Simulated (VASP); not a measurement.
Input of a VASP 6.6.1 run:

The input INCAR:

```
SYSTEM = AlBAs2
ALGO = Normal ; EDIFF = 1E-6
ENCUT = 560 ; GGA = PE
GGA_COMPAT = .False. ; ISIF = 2
ISMEAR = -1 ; LASPH = .True.
LCHARG = .False. ; LREAL = .False.
LWAVE = .False. ; NBANDS = 26
NELM = 120 ; PREC = Accurate
SIGMA = 0.02
```

KPOINTS

```
k-points
0
Gamma
  8 8 6
  0 0 0
```

File POSCAR:

```
AlBAs2
1.0
    3.5594770690      0.0000000000      0.0000000000
    0.0000000000      3.5594770690      0.0000000000
    0.0000000000      0.0000000000      5.2630441491
B As Al
1 2 1
Direct
    0.0000000000      0.0000000000      0.0000000000
    0.0000000000      0.5000000000      0.2115147778
    0.5000000000      0.0000000000      0.7884852222
    0.5000000000      0.5000000000      0.5000000000
```

Potentials or basis: VASP PAW PBE potentials, release 64 (B, As_d, Al).

Command:

```bash
$ cat potpaw_PBE.64/B/POTCAR potpaw_PBE.64/As_d/POTCAR potpaw_PBE.64/Al/POTCAR > POTCAR
$ mpirun -np 1 vasp_std > vasp.out
```

**Question.** What does it give for the band gap on the k mesh?

**Answer.** 0.53 eV.

**Question.** Predict the largest force.

**Answer.** 0.155 eV/Å.

**Question.** Predict the pressure.

**Answer.** 11.5 GPa.

Forces on the atoms (eV/Å):
```
B    0.000  0.000  0.000
As   0.000  0.000 -0.155
As   0.000  0.000  0.155
Al   0.000  0.000  0.000
```

Caveat: the cell differs from its parent crystal (strain -2.8%); the cell stands under pressure; semilocal functionals underestimate gaps, and a narrow one can read as zero. A k mesh can miss the band edges.

Run time: the PBE single point behind this (4 atoms in its input) took 68 s (wall time) on one MPI rank of AMD EPYC 7R13 (Zen 3). The host was shared with other jobs.
